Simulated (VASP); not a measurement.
A run of VASP 6.6.1 is set up as follows.

The input INCAR:

```
PREC = Accurate ; ENCUT = 420
EDIFF = 1E-6 ; ISMEAR = 0
SIGMA = 0.05 ; LREAL = F
LASPH = T ; NELM = 120
ALGO = Normal ; ISIF = 2
LWAVE = F ; LCHARG = T
LDIPOL = T ; IDIPOL = 3
DIPOL = 0.5 0.5 0.257 ; GGA = PE
IVDW = 12 ; LELF = T
LVHAR = T ; LVACPOTAV = T
ISYM = 0 ; NBANDS = 11
GGA_COMPAT = F ; NELMDL = -8
```

The input KPOINTS:

```
regular mesh
0
Gamma
  9 9 1
```

The input POSCAR:

```
BP
1.0
    3.2059829824      0.0000000000      0.0000000000
   -1.6029914912      2.7764627069      0.0000000000
    0.0000000000      0.0000000000     17.5000000000
B P
1 1
Direct
    0.3333333333      0.6666666667      0.2571428571
    0.6666666667      0.3333333333      0.2571428571
```

Potentials or basis: VASP PAW PBE potentials, release 64 (B, P).

The run is started by

```console
$ cat potpaw_PBE.64/B/POTCAR potpaw_PBE.64/P/POTCAR > POTCAR
$ mpirun -np 1 vasp_std > vasp.out
```

(1) Estimate the dispersion energy per atom.

(2) What does it give for the band gap on the k mesh?

Results:

(1) -0.129 eV.

(2) 0.90 eV.

Time and hardware: the PBE+D3(BJ) single point behind this (2 atoms in its input) took 1.7 min on one MPI rank of Intel Xeon 8481C. The host was shared, so the time is rough.
